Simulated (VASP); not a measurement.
Wanted: the native input for a VASP 6.6.1 run.

- Task: single point
- Functional: PBEsol
- Potentials or basis: VASP PAW PBE potentials, release 64 (O, Li_sv)
- Cutoff: 750 eV
- k mesh: 10 × 10 × 10
- Occupations: fermi-dirac, width 0.05 eV
- Spin: no spin polarisation
- Dipole correction: no
- Further INCAR settings: ALGO = Normal; EDIFF = 1e-06; NBANDS = 13

The structure of Li2O lies in POSCAR:

```
Li2O
1.0
    0.0000000000      2.2793542295      2.2793542295
    2.2793542295      0.0000000000      2.2793542295
    2.2793542295      2.2793542295      0.0000000000
O Li
1 2
Direct
    0.0000000000      0.0000000000      0.0000000000
    0.2500000000      0.2500000000      0.2500000000
    0.7500000000      0.7500000000      0.7500000000
```

The input as run:

INCAR

```
SYSTEM = Li2O
PREC = Accurate
ENCUT = 750
EDIFF = 1E-6
ISMEAR = -1
SIGMA = 0.05
LREAL = .False.
LASPH = .True.
NELM = 120
ALGO = Normal
ISIF = 2
LWAVE = .False.
LCHARG = .False.
GGA = PS
NBANDS = 13
GGA_COMPAT = .False.
```

KPOINTS

```
Automatic mesh
0
Gamma
  10 10 10
  0 0 0
```

Potentials or basis: VASP PAW PBE potentials, release 64 (O, Li_sv).

Launch:

```sh
$ cat potpaw_PBE.64/O/POTCAR potpaw_PBE.64/Li_sv/POTCAR > POTCAR
$ mpirun -np 1 vasp_std > vasp.out
```

It gave:

The pressure is 1.3 GPa and the band gap on the k mesh is 4.90 eV (least direct gap 5.45 eV).

Caveat: the PAW data sets were made with another functional, which shifts forces and pressure a little.

It took 26 s on 1 thread of Intel(R) Xeon(R) Platinum 8488C (Sapphire Rapids), on a shared host, peak memory 0.16 GiB.
